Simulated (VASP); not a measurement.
# N (P-3m1) in VASP: single point with r2SCAN

Aim: the single point of N with r2SCAN.

All numbers are computed with VASP 6.6.1; they aren't measurements. Logs are shortened: lines on timing, memory, paths and dates and some standing lists are left out, and cuts for length are marked.

### 1 The cell of the first run

Symmetry: P-3m1, No. 164, trigonal system. The conventional cell has a = 3.629 Å, b = 3.629 Å, c = 5.890 Å, α = 90.00°, β = 90.00°, γ = 120.00°. N (site symmetry 3m) has 12 N at 3.45 to 3.78 Å within 4.5 Å.

### 2 Single point, r2SCAN, collinear spin, ferromagnetic start (atom 1 (N) moved by (+0.000, -0.200) A along y and z)

Contents of POSCAR:

```
N
1.0
    3.6290016496      0.0000000000      0.0000000000
   -1.8145008248      3.1428076190      0.0000000000
    0.0000000000      0.0000000000      5.8900000000
N
2
Direct
    0.3333333333      0.6666666667      0.2160441426
    0.6666666667      0.3333333333      0.7500000000
```

Contents of INCAR.step1:

```
PREC = Accurate
ENCUT = 520
ISMEAR = 0
SIGMA = 0.05
LREAL = F
LASPH = T
NELM = 150
ISPIN = 2
MAGMOM = 3.2 3.2
NBANDS = 16
GGA = PE
ALGO = Normal
EDIFF = 1E-4
LWAVE = T
LCHARG = F
```

Contents of INCAR.step2:

```
PREC = Accurate
ENCUT = 520
EDIFF = 1E-6
ISMEAR = 0
SIGMA = 0.05
LREAL = F
LASPH = T
NELM = 150
ALGO = Normal
ISIF = 2
LWAVE = F
LCHARG = F
ISPIN = 2
MAGMOM = 3.2 3.2
LORBIT = 11
METAGGA = R2SCAN
LMIXTAU = T
NBANDS = 16
ISTART = 1
```

Contents of KPOINTS:

```
Automatic mesh
0
Gamma
  6 6 4
```

Potentials or basis: VASP PAW PBE potentials, release 64 (N).

Launch:

```console
> cat potpaw_PBE.64/N/POTCAR > POTCAR
> cp INCAR.step1 INCAR
> mpirun -np 1 vasp_std > vasp.out
> cp INCAR.step2 INCAR
> mpirun -np 1 vasp_std > vasp.out
```

OUTCAR:

```text
PREC = Accurate
   ENCUT = 520
   EDIFF = 1E-6
   ISMEAR = 0
   LREAL = F
   LASPH = T
   NELM = 150
   ISIF = 2
   ISPIN = 2
   LORBIT = 11
   METAGGA = R2SCAN
   ISTART = 1

 ion  position               nearest neighbor table
   1  0.333  0.667  0.216-
   2  0.667  0.333  0.750-

  LATTYP: Found a hexagonal cell.
 ALAT       =     3.6290016496
 C/A-ratio  =     1.6230359114

  Lattice vectors:

 A1 = (   3.6290016496,   0.0000000000,   0.0000000000)
 A2 = (  -1.8145008248,   3.1428076190,   0.0000000000)
 A3 = (   0.0000000000,   0.0000000000,   5.8900000000)

Analysis of symmetry for initial positions (statically):
=====================================================================
 Subroutine PRICEL returns:
 Original cell was already a primitive cell.

 Routine SETGRP: Setting up the symmetry group for a
 hexagonal supercell.

 Subroutine GETGRP returns: Found 12 space group operations
 (whereof  6 operations were pure point group operations)
 out of a pool of 24 trial point group operations.

The static configuration has the point symmetry C_3v.
 The point group associated with its full space group is D_3d.

Analysis of symmetry for dynamics (positions and initial velocities):
=====================================================================
 Subroutine PRICEL returns:
 Original cell was already a primitive cell.

 Routine SETGRP: Setting up the symmetry group for a
 hexagonal supercell.

 Subroutine GETGRP returns: Found 12 space group operations
 (whereof  6 operations were pure point group operations)
 out of a pool of 24 trial point group operations.

The dynamic configuration has the point symmetry C_3v.
 The point group associated with its full space group is D_3d.

Analysis of structural, dynamic, and magnetic symmetry:
=====================================================================
 Subroutine PRICEL returns:
 Original cell was already a primitive cell.

 Routine SETGRP: Setting up the symmetry group for a
 hexagonal supercell.

 Subroutine GETGRP returns: Found 12 space group operations
 (whereof  6 operations were pure point group operations)
 out of a pool of 24 trial point group operations.

The overall configuration has the point symmetry C_3v.
 The point group associated with its full space group is D_3d.

 Subroutine INISYM returns: Found 12 space group operations
 (whereof  6 operations are pure point group operations),
 and found     1 'primitive' translations

[... 117 lines left out ...]
   LORBIT       =     11    0 simple, 1 ext, 2 COOP (PROOUT), +10 PAW based schemes
   METAGGA = R2SCAN    functional components
   LHFCALC =     F    Hartree Fock is set to
   AEXX    =    0.0000 exact exchange contribution
   IVDW    =     0    specifies the selected vdW correction
   LEPSILON=     F    determine dielectric tensor
   LRPA    =     F    only Hartree local field effects (RPA)
 spin polarized calculation
 Gauss-broadening in eV      SIGMA  =   0.05
  energy-cutoff  :      520.00
  volume of cell :       67.18
 maximum number of plane-waves:      1834
 NGX is ok and might be reduce to    28

 number of electron      10.0000000 magnetization       6.0000001

 Free energy of the ion-electron system (eV)
  ---------------------------------------------------
  ext. energy  EPLUGINS =         0.00000000
  ---------------------------------------------------
  free energy    TOTEN  =        -8.86940846 eV

  energy without entropy =       -8.86940846  energy(sigma->0) =       -8.86940846

 E-fermi :  -5.7440     XC(G=0):  -5.3133

 val. band max:       -5.9920402986   @ k =   0.0000   0.0000   0.0000
 cond. band min:      -2.0690617504   @ k =   0.0000   0.0000   0.0000
 fundamental gap:      3.9229785482
 Fermi energy:        -5.7440424911

 spin component 1

 k-point     1 :       0.0000    0.0000    0.0000
  band No.  band energies     occupation
      1     -19.2482      1.00000
      2     -18.9448      1.00000
      3      -7.2033      1.00000
      4      -6.1430      1.00000
      5      -6.1430      1.00000
      6      -6.0075      1.00000
[... 432 lines left out ...]
      2     -18.8950      1.00000
      3      -6.9286      1.00000
      4      -6.9286      1.00000
      5      -6.7679      1.00000
      6      -6.6178      1.00000
[... 8 lines left out ...]
     15      13.0664      0.00000
     16      13.7696      0.00000
 Fermi energy:        -5.7440424911

 spin component 2

 k-point     1 :       0.0000    0.0000    0.0000
  band No.  band energies     occupation
      1     -13.2920      1.00000
      2     -12.7667      1.00000
      3      -2.0691      0.00000
      4      -0.0779      0.00000
      5      -0.0779      0.00000
      6       0.1429      0.00000
[... 433 lines left out ...]
      3      -1.5487      0.00000
      4      -1.5487      0.00000
      5      -1.2864      0.00000
      6      -1.0351      0.00000
[... 8 lines left out ...]
     15      15.5375      0.00000
     16      16.2572      0.00000

------------------------ aborting loop because EDIFF is reached ----------------------------------------

  FORCE on cell =-STRESS in cart. coord.  units (eV):
  Direction    XX          YY          ZZ          XY          YZ          ZX
  --------------------------------------------------------------------------------------
  -------------------------------------------------------------------------------------
  Total        0.0762362      0.0762362      0.1044890      0.0000000      0.0000000      0.0000000
  in kB        1.8182421      1.8182421      2.4920747      0.0000000      0.0000000      0.0000000
  external PRESSURE =       2.0428529 kB  Pullay stress =       0.0000000 kB

 VOLUME and BASIS-vectors are now :
 -----------------------------------------------------------------------------
  energy-cutoff  :      520.00
  volume of cell :       67.18
      direct lattice vectors                 reciprocal lattice vectors
     3.629001650  0.000000000  0.000000000     0.275557880  0.159093416  0.000000000
    -1.814500825  3.142807619  0.000000000     0.000000000  0.318186832  0.000000000
     0.000000000  0.000000000  5.890000000     0.000000000  0.000000000  0.169779287

 POSITION                                       TOTAL-FORCE (eV/Angst)
 -----------------------------------------------------------------------------------
     -0.00000      2.09521      1.27250         0.000000     -0.000000      0.047598
      1.81450      1.04760      4.41750        -0.000000      0.000000     -0.047598
 -----------------------------------------------------------------------------------
    total drift:                               -0.000000      0.000000      0.000011

  FREE ENERGIE OF THE ION-ELECTRON SYSTEM (eV)
  ---------------------------------------------------
  free  energy   TOTEN  =        -8.8694084588 eV

  energy  without entropy=       -8.8694084588  energy(sigma->0) =       -8.86940846

 total charge

# of ion       s       p       d       tot
------------------------------------------
    1        1.359   1.940   0.000   3.299
    2        1.359   1.940   0.000   3.299
--------------------------------------------------
tot          2.718   3.881   0.000   6.599

 magnetization (x)

# of ion       s       p       d       tot
------------------------------------------
    1        0.051   1.940   0.000   1.991
    2        0.051   1.940   0.000   1.991
--------------------------------------------------
tot          0.101   3.880   0.000   3.981
```

OUTCAR.step1:

```text
PREC = Accurate
   ENCUT = 520
   ISMEAR = 0
   LREAL = F
   LASPH = T
[... 1154 lines left out ...]
 -----------------------------------------------------------------------------------
     -0.00000      2.09521      1.27250         0.000000     -0.000000      0.059741
      1.81450      1.04760      4.41750        -0.000000      0.000000     -0.059741
 -----------------------------------------------------------------------------------
    total drift:                               -0.000000      0.000000      0.000010

  FREE ENERGIE OF THE ION-ELECTRON SYSTEM (eV)
  ---------------------------------------------------
  free  energy   TOTEN  =        -6.1977555638 eV

  energy  without entropy=       -6.1977555638  energy(sigma->0) =       -6.19775556
```

OSZICAR.step1:

```text
N       E                     dE             d eps       ncg     rms          rms(c)
DAV:   1     0.431176197702E+02    0.43118E+02   -0.39893E+03  1536   0.485E+02
DAV:   2    -0.254452890323E+01   -0.45662E+02   -0.38544E+02  2192   0.110E+02
DAV:   3    -0.608616399601E+01   -0.35416E+01   -0.35316E+01  1792   0.313E+01
DAV:   4    -0.610872127738E+01   -0.22557E-01   -0.22556E-01  1936   0.315E+00
DAV:   5    -0.610885905406E+01   -0.13778E-03   -0.13778E-03  1776   0.223E-01    0.207E+00
DAV:   6    -0.613654310089E+01   -0.27684E-01   -0.79136E-02  1552   0.172E+00    0.940E-01
DAV:   7    -0.618701775519E+01   -0.50475E-01   -0.47826E-02  1544   0.156E+00    0.345E-01
DAV:   8    -0.619786769147E+01   -0.10850E-01   -0.41788E-03  1568   0.484E-01    0.137E-01
DAV:   9    -0.619767119275E+01    0.19650E-03   -0.52686E-04  1544   0.159E-01    0.836E-02
DAV:  10    -0.619775556375E+01   -0.84371E-04   -0.18399E-04  1600   0.101E-01
   1 F= -.61977556E+01 E0= -.61977556E+01  d E =-.416649E-13  mag=     6.0003
```

It took 3.5 min on 1 thread of AMD EPYC 7R13, shared host; peak memory 0.23 GiB.

Results:

```
Free energy                                           : -8.8694 eV
Pressure                                              : 0.2 GPa
Largest force                                         : 0.048 eV/Å
Band gap on the k mesh                                : 3.92 eV
Net moment                                            : 6.00 μB per cell
Site moments                                          : N +1.99 μB
Valence electrons inside the program's atomic spheres : N 3.30
```

Forces on the atoms (eV/Å):
```
N    0.000  0.000  0.048
N    0.000  0.000 -0.048
```

Levels at points of the mesh, in eV from the valence-band top:
Spin up:
```
           k point  band 4  band 5  band 6  band 7  band 8  band 9  band 10  band 11  band 12  band 13
(0.00, 0.00, 0.00)   -0.15   -0.15   -0.02   -0.02    0.00    8.31    12.26    12.62    19.00    19.00
(0.50, 0.00, 0.00)   -0.88   -0.59   -0.40   -0.25   -0.13   11.92    12.15    13.22    14.40    15.41
(0.00, 0.00, 0.50)   -0.52   -0.11   -0.11   -0.06   -0.06    9.50     9.83    15.57    16.41    19.19
(0.50, 0.00, 0.50)   -1.11   -0.32   -0.29   -0.24   -0.21   12.06    12.20    13.26    13.49    16.33
```
Spin down:
| k point | band 1 | band 2 | band 3 | band 4 | band 5 | band 6 | band 7 |
| --- | --- | --- | --- | --- | --- | --- | --- |
| (0.00, 0.00, 0.00) | -7.30 | -6.77 | 3.92 | 5.91 | 5.91 | 6.13 | 6.13 |
| (0.50, 0.00, 0.00) | -6.81 | -6.64 | 4.08 | 4.56 | 5.06 | 5.46 | 5.68 |
| (0.00, 0.00, 0.50) | -7.14 | -6.96 | 4.75 | 5.03 | 5.98 | 5.98 | 6.07 |
| (0.50, 0.00, 0.50) | -6.75 | -6.70 | 4.02 | 4.11 | 5.61 | 5.66 | 5.72 |

Caveat: the cell differs from its parent crystal (atom 1 (N) moved by (+0.000, -0.200) A along y and z); the nearest neighbours stand farther apart than a usual bond; the PAW data sets were made with another functional, which shifts forces and pressure a little.
